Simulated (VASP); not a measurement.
A run of VASP 6.6.1:

The input INCAR:

```
  ALGO = Normal
  EDIFF = 1E-7
  EDIFFG = -0.01
  ENCUT = 500
  GGA_COMPAT = F
  IBRION = 2
  ISIF = 3
  ISMEAR = -1
  LASPH = T
  LCHARG = F
  LREAL = F
  LWAVE = F
  NELM = 120
  NELMIN = 4
  NSW = 80
  PREC = Accurate
  SIGMA = 0.1
```

The input KPOINTS:

```
k-points
0
Gamma
  9 9 4
```

Contents of POSCAR:

```
Cd
1.0
    2.9788700000      0.0000000000      0.0000000000
   -1.4894350000      2.5797770000      0.0000000000
    0.0000000000      0.0000000000      5.6176500000
Cd
2
Direct
    0.3333333333      0.6666666667      0.2500000000
    0.6666666667      0.3333333333      0.7500000000
```

Potentials or basis: VASP PAW LDA potentials, release 64 (Cd).

Run with:

```bash
$ cat potpaw_LDA.64/Cd/POTCAR > POTCAR
$ mpirun -np 1 vasp_std > vasp.out
```

Hardware: 1 thread of Intel(R) Xeon(R) Processor (Emerald Rapids) (shared host).

Task: Estimate the wall time of this run.

Result: Run time: 82 s on 1 thread of Intel(R) Xeon(R) Processor (Emerald Rapids), on a shared host, peak memory 0.16 GiB. Counts: scf iterations 87, k points 36, ion steps 11.
